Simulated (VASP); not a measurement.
Here is a VASP 6.6.1 calculation.

The input INCAR:

```
PREC = Accurate
ENCUT = 600
EDIFF = 1E-7
ISMEAR = 0
SIGMA = 0.01
LREAL = F
LASPH = T
NELM = 120
ALGO = Normal
ISIF = 3
LWAVE = F
LCHARG = F
GGA = PS
IBRION = 2
NSW = 80
EDIFFG = -0.02
GGA_COMPAT = F
NELMIN = 4
```

Contents of KPOINTS:

```
regular mesh
0
Gamma
  6 6 6
```

File POSCAR:

```
CaF2
1.0
    0.0000000000      2.7310000000      2.7310000000
    2.7310000000      0.0000000000      2.7310000000
    2.7310000000      2.7310000000      0.0000000000
Ca F
1 2
Direct
    0.0000000000      0.0000000000      0.0000000000
    0.2500000000      0.2500000000      0.2500000000
    0.7500000000      0.7500000000      0.7500000000
```

Potentials or basis: VASP PAW PBE potentials, release 64 (Ca_sv, F).

The run is started by

```bash
$ cat potpaw_PBE.64/Ca_sv/POTCAR potpaw_PBE.64/F/POTCAR > POTCAR
$ mpirun -np 1 vasp_std > vasp.out
```

(1) Predict the band gap on the k mesh.

(2) Predict the relaxed volume.

Results:

(1) 7.21 eV (least direct gap 7.48 eV).

(2) 13.30 Å³/atom.

Caveat: the PAW data sets were made with another functional, which shifts forces and pressure a little.

The PBEsol cell relaxation behind this (3 atoms in its input) took 28 s of wall time on one MPI rank of AMD EPYC 7R43 (Zen 3). The host was shared with other jobs, which can slow a run.
